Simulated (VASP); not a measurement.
Write the native input for VASP 6.6.1 that does the following.

- Task: single point
- Functional: PBEsol
- Potentials or basis: VASP PAW PBE potentials, release 64 (Mn_pv, O)
- Cutoff: 520 eV
- k mesh: 18 × 18 × 18
- Occupations: gaussian, width 0.15 eV
- Spin: collinear spin, ferromagnetic start
- Starting moments: [4.41, 0.25] μB
- Dipole correction: no
- Further INCAR settings: ALGO = Normal; EDIFF = 1e-06; NBANDS = 20

The structure of MnO lies in POSCAR:

```
MnO
1.0
    0.0000000000      2.2220000000      2.2220000000
    2.2220000000      0.0000000000      2.2220000000
    2.2220000000      2.2220000000      0.0000000000
Mn O
1 1
Direct
    0.0000000000      0.0000000000      0.0000000000
    0.3649864986      0.6350135014      0.3649864986
```

This cell differs from its parent crystal: atom 2 (O) moved by (-0.600, +0.000) A along y and z.

One way to write it, as run:

INCAR

```
ALGO = Normal ; EDIFF = 1E-6
ENCUT = 520 ; GGA = PS
ISIF = 2 ; ISMEAR = 0
ISPIN = 2 ; LASPH = True
LCHARG = False ; LMAXMIX = 4
LORBIT = 11 ; LREAL = False
LWAVE = False ; MAGMOM = 4.41 0.25
NBANDS = 20 ; NELM = 150
PREC = Accurate ; SIGMA = 0.15
```

KPOINTS

```
k-points
0
Gamma
  18 18 18
```

Potentials or basis: VASP PAW PBE potentials, release 64 (Mn_pv, O).

The run is started by

```sh
$ cat potpaw_PBE.64/Mn_pv/POTCAR potpaw_PBE.64/O/POTCAR > POTCAR
$ mpirun -np 1 vasp_std > vasp.out
```

It gave:

| Quantity | Value |
| --- | --- |
| Pressure | 22.4 GPa |
| Largest force | 7.058 eV/Å |
| Net moment | 4.16 μB per cell |
| Site moments | Mn +3.69; O +0.19 μB |
| Valence electrons inside the program's atomic spheres | Mn 11.76; O 5.03 |

Caveat: the cell differs from its parent crystal (atom 2 (O) moved by (-0.600, +0.000) A along y and z); the stress differs along the axes, from -7 to 82 GPa; the PAW data sets were made with another functional, which shifts forces and pressure a little; a cell with one magnetic atom can't hold antiferromagnetic order, which such compounds often take.

It took 5.3 min on 1 thread of Intel Xeon 8481C, with other jobs on the host, peak memory 0.4 GiB.
